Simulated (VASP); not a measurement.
Runs of VASP 6.6.1 on AlNi. The structure is that of space group Pm-3m (No. 221), or close to it. The cells are those of the table. 

| task | spin | cell | k mesh | smearing | gap on the mesh (eV) | pressure (GPa) | relaxed volume (Å³/atom) |
| --- | --- | --- | --- | --- | --- | --- | --- |
| relaxation of cell and atoms | off | relaxed from a = 2.860 Å, 2 atoms | 12 × 12 × 12 | gaussian 0.1 eV | none | 0.0 | 11.38 |
| single point | collinear, ferromagnetic start | a = 2.860 Å, 2 atoms | 6 × 6 × 6 | gaussian 0.1 eV | none | (a) | - |
| single point | off | a = 2.833 Å, 2 atoms | 12 × 12 × 12 | fermi-dirac 0.15 eV | none | 0.4 | - |
| relaxation of cell and atoms | off | relaxed from a = 2.832 Å, 2 atoms | 12 × 12 × 12 | fermi-dirac 0.15 eV | none | 0.0 | 11.39 |
| single point | off | a = 2.832 Å, 2 atoms | 12 × 12 × 12 | gaussian 0.1 eV | none | 0.4 | - |

Alike in all rows: level LDA; potentials or basis VASP PAW LDA potentials, release 64 (Al, Ni); cutoff (eV) 600.

Problem. Fill in the values left out.

Solution. (a) -4.2.

Caveats: some runs use coarse meshes; the moments typed at the start vanished in this run (at least some runs).

A gap of «none» marks levels without a gap at the run's occupations.

Wall time of the runs with 2 atoms in the input: LDA single point (3 runs), 6.6 to 16 s each; LDA cell relaxation (2 runs), 14 to 23 s each. They ran on one MPI rank of Intel Xeon 8481C or Intel Xeon Platinum 8559C (Emerald Rapids). Launch command: `mpirun -np 1 vasp_std > vasp.out`. This isn't a like-for-like benchmark. The hosts were shared with other jobs, which can slow a run.
